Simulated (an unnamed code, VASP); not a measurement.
**One calculation of GaN, two programs**

The input INCAR:

```
SYSTEM = GaN
PREC = Accurate
ENCUT = 520
EDIFF = 1E-7
ISMEAR = 0
SIGMA = 0.05
LREAL = .FALSE.
LASPH = .TRUE.
NELM = 80
ALGO = Normal
ISIF = 2
LWAVE = .FALSE.
LCHARG = .FALSE.
LDIPOL = .TRUE.
IDIPOL = 3
DIPOL = 0.5 0.5 0.500
GGA = PS
NBANDS = 76
```

The input KPOINTS:

```
regular mesh
0
G
  8 6 1
  0 0 0
```

The input POSCAR:

```
GaN
1.0
    3.1807290421      0.0000000000      0.0000000000
    0.0000000000      4.4982301495      0.0000000000
    0.0000000000      0.0000000000     24.5421871262
Ga N
7 7
Direct
    0.5000000000      0.5000000000      0.3055962356
    0.0000000000      0.0000000000      0.3703974904
    0.5000000000      0.5000000000      0.4351987452
    0.0000000000      0.0000000000      0.5000000000
    0.5000000000      0.5000000000      0.5648012548
    0.0000000000      0.0000000000      0.6296025096
    0.5000000000      0.5000000000      0.6944037644
    0.0000000000      0.2500000000      0.3055962356
    0.5000000000      0.7500000000      0.3703974904
    0.0000000000      0.2500000000      0.4351987452
    0.5000000000      0.7500000000      0.5000000000
    0.0000000000      0.2500000000      0.5648012548
    0.5000000000      0.7500000000      0.6296025096
    0.0000000000      0.2500000000      0.6944037644
```

Input for the unnamed code:

```yaml
crystal:
  lattice:
    - [3.1807290421, 0.0, 0.0]
    - [0.0, 4.4982301495, 0.0]
    - [0.0, 0.0, 24.5421871262]
  atoms:
    - { symbol: Ga, position: [0.5, 0.5, 0.3055962356] }
    - { symbol: "N", position: [0.0, 0.25, 0.3055962356] }
    - { symbol: Ga, position: [0.0, 0.0, 0.3703974904] }
    - { symbol: "N", position: [0.5, 0.75, 0.3703974904] }
    - { symbol: Ga, position: [0.5, 0.5, 0.4351987452] }
    - { symbol: "N", position: [0.0, 0.25, 0.4351987452] }
    - { symbol: Ga, position: [0.0, 0.0, 0.5] }
    - { symbol: "N", position: [0.5, 0.75, 0.5] }
    - { symbol: Ga, position: [0.5, 0.5, 0.5648012548] }
    - { symbol: "N", position: [0.0, 0.25, 0.5648012548] }
    - { symbol: Ga, position: [0.0, 0.0, 0.6296025096] }
    - { symbol: "N", position: [0.5, 0.75, 0.6296025096] }
    - { symbol: Ga, position: [0.5, 0.5, 0.6944037644] }
    - { symbol: "N", position: [0.0, 0.25, 0.6944037644] }
basis:
  ecutwfc: 420
kpoints:
  mp_grid: { grid: [8, 6, 1] }
hamiltonian:
  xc: pbesol
scf:
  occupations: { method: gaussian, width: 0.05 }
output:
  forces: true
  stress: true
  eigenvalues: true
  write_density: true
  write_potential: true
  elf: true
  volumetric_format: npy
efield:
  axis: 3
  dipole_correction: true
  ramp_width: 0.04
```

Alike in both runs: task single point; functional PBEsol; k mesh 8 × 6 × 1; occupations gaussian, width 0.05 eV; no spin polarisation.

|  | VASP | unnamed code |
| --- | --- | --- |
| version | VASP 6.6.1 | unnamed code |
| potentials or method | VASP PAW PBE potentials, release 64 (Ga_d, N) | scalar-relativistic, plane waves, PAW |
| plane-wave cutoff (eV) | 520 | 420 |
| valence electrons in the cell | 126 | 126 |

|  | VASP | unnamed code | unnamed code less VASP |
| --- | --- | --- | --- |
| gap on the k mesh at the Fermi level (eV) | 0.72 | 0.73 | +0.011 |
| least direct gap on the mesh (eV) | 0.83 | 0.84 | +0.007 |
| rms of the force components (eV/Å) | 0.770 | 0.765 | -0.0054 |

VASP's potentials were made for PBE, not for PBEsol. With one functional, cell and mesh, what is left measures potentials, basis and numerics. The unnamed code's warnings: xc potential rough in thin density.

Run times:

|  | unnamed code | VASP |
| --- | --- | --- |
| wall time | 84 s | not given |
| run on | 1 thread | 1 core |
| processor | Intel Xeon at 2.7 GHz | Intel Xeon 8259CL |
| launch command | `dft run input.yaml --threads 1 --pin off --max-ram 2560MiB --backend cpu --events-out ev --progress --plain --runs-dir out` | `mpirun -np 1 vasp_std > vasp.out` |

Each run was timed once on a host shared with other jobs, which can slow it. A run may also have computed things that aren't shown. The unnamed code was a development build. These times show the scale of the cost.
